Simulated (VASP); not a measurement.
VN: relaxation of the atoms with PBEsol

System: VN, a slab with vacuum.

```xyz
8
Lattice="2.8799 0.0000 0.0000 0.0000 2.8799 0.0000 0.0000 0.0000 23.1093" Properties=species:S:1:pos:R:3 pbc="T T T"
V     1.4400    1.4400    8.5000
V     0.0000    0.0000   10.5364
V     1.4400    1.4400   12.5728
V     0.0000    0.0000   14.6093
N     0.0000    0.0000    8.5000
N     1.4400    1.4400   10.5364
N     0.0000    0.0000   12.5728
N     1.4400    1.4400   14.6093
```

```yaml
Program: VASP 6.6.1
Task: relaxation of the atoms
Functional: PBEsol
Potentials_or_basis: VASP PAW PBE potentials, release 64 (V_sv, N)
Cutoff: 520 eV
k_mesh: 10 × 10 × 1
Occupations: gaussian, width 0.1 eV
Spin: no spin polarisation
Dipole_correction: yes
Atoms_held_fixed_from_0: "[0, 1, 4, 5]"
Further_INCAR_settings: ALGO = Fast; EDIFF = 1e-07; IBRION = 2; EDIFFG = -0.03; NSW = 90
```

| Property | Result |
| --- | --- |
| Energy gained by relaxing | 42.7 meV/atom |
| Ionic steps | 12 |
| Band gap on the k mesh | zero (bands 36 and 37 overlap by 1.37 eV) |

Step by step:
```csv
step,energy change (eV),largest force on free atoms (eV/Å),pressure (GPa)
1,0.0000,2.6131,-4.30
2,-0.3024,0.7384,-3.67
3,-0.3024,0.7245,-3.67
4,-0.3331,0.2276,-3.97
5,-0.3375,0.1232,-4.11
6,-0.3388,0.0845,-4.18
7,-0.3398,0.1592,-4.33
8,-0.3405,0.1210,-4.35
9,-0.3414,0.0913,-4.41
10,-0.3414,0.0873,-4.42
11,-0.3416,0.0639,-4.45
12,-0.3419,0.0116,-4.52
```

Final structure:
```
V N
1.0
     2.87993    0.00000    0.00000
     0.00000    2.87993    0.00000
     0.00000    0.00000   23.10926
V N
4 4
Direct
  0.50000 0.50000 0.36782
  0.00000 0.00000 0.45594
  0.50000 0.50000 0.54793
  0.00000 0.00000 0.62757
  0.00000 0.00000 0.36782
  0.50000 0.50000 0.45594
  0.00000 0.00000 0.54546
  0.50000 0.50000 0.63866
```

Levels at points of the mesh, in eV from the Fermi level:
```
           k point  band 34  band 35  band 36  band 37  band 38  band 39
(0.00, 0.00, 0.00)    -2.27    -2.18    -1.63    -0.88    -0.88    -0.51
(0.50, 0.00, 0.00)     0.29     0.30     0.33     0.65     0.71     0.77
(0.50, 0.50, 0.00)    -2.94    -1.07    -1.07     0.77     0.77     0.83
```

It took 86 min on 1 thread of Oxide Virtual Turin-like Processor, with other jobs on the host, peak memory 0.37 GiB.

Caveat: the PAW data sets were made with another functional, which shifts forces and pressure a little; the run has no spin polarisation. With open d or f shells a metallic result of PBEsol can be an artefact of self-interaction; +U or a hybrid may open a gap.
